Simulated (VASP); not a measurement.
Write the native input for VASP 6.6.1 that does the following.

| Quantity | Value |
| --- | --- |
| Task | single point |
| Functional | PBE |
| Potentials or basis | VASP PAW PBE potentials, release 64 (Be, Li_sv) |
| Cutoff | 520 eV |
| k mesh | 4 × 4 × 3 |
| Occupations | gaussian, width 0.1 eV |
| Spin | no spin polarisation |
| Dipole correction | no |
| Further INCAR settings | LREAL = Auto; ALGO = Normal; EDIFF = 1e-06; NBANDS = 32 |

The structure of LiBe16 (a cell with a defect) lies in POSCAR:

```
LiBe16
1.0
   -2.2900000000     -3.9663960000      0.0000000000
    3.4350000000     -1.9831980000      0.0000000000
    0.0000000000      0.0000000000      7.1768600000
Be Li
16 1
Direct
    0.7524487888      0.5062016671      0.0204171462
    0.5077715906      0.3309088624      0.2554771864
    0.7506424036      0.3660148775      0.5224733379
    0.5160013648      0.4277193960      0.7723579671
    0.4994382599      0.0051629156      0.0009417768
    0.2517933847      0.8497723001      0.2539044931
    0.5458962028     -0.0695702170      0.4733416842
    0.2343720776      0.8208003079      0.7829986930
    0.2500483366      0.5045312055      0.0168685191
    0.0050043936      0.3490224341      0.2682373629
    0.2918589690      0.5531872021      0.4892568616
   -0.0204302189      0.4097676270      0.7814835457
   -0.0042493614      0.0131452583      0.0108514030
    0.7484544848      0.8346101223      0.2364932575
   -0.0454652901     -0.1691917072      0.4919966392
    0.7446746058      0.9533519206      0.7417849867
    0.2227879811      0.1539940253      0.5954280841
```

One way to write it, as run:

INCAR

```
PREC = Accurate
ENCUT = 520
EDIFF = 1E-6
ISMEAR = 0
SIGMA = 0.1
LREAL = Auto
LASPH = True
NELM = 80
ALGO = Normal
ISIF = 2
LWAVE = False
LCHARG = False
GGA = PE
NBANDS = 32
```

KPOINTS

```
Automatic mesh
0
Gamma
  4 4 3
```

Potentials or basis: VASP PAW PBE potentials, release 64 (Be, Li_sv).

Run with:

```sh
$ cat potpaw_PBE.64/Be/POTCAR potpaw_PBE.64/Li_sv/POTCAR > POTCAR
$ mpirun -np 1 vasp_std > vasp.out
```

Results of the run:

```yaml
Largest_force: 0.502 eV/Å
Band_gap_on_the_k_mesh: zero (an odd number of electrons rules out a gap without spin polarisation)
```

Caveat: the k points lie up to 0.40 Å⁻¹ apart, too coarse for converged energies and pressures of a metal.

Run time: 110 s on 1 thread of Intel(R) Xeon(R) 6975P-C (Granite Rapids) (shared host), peak memory 0.26 GiB.
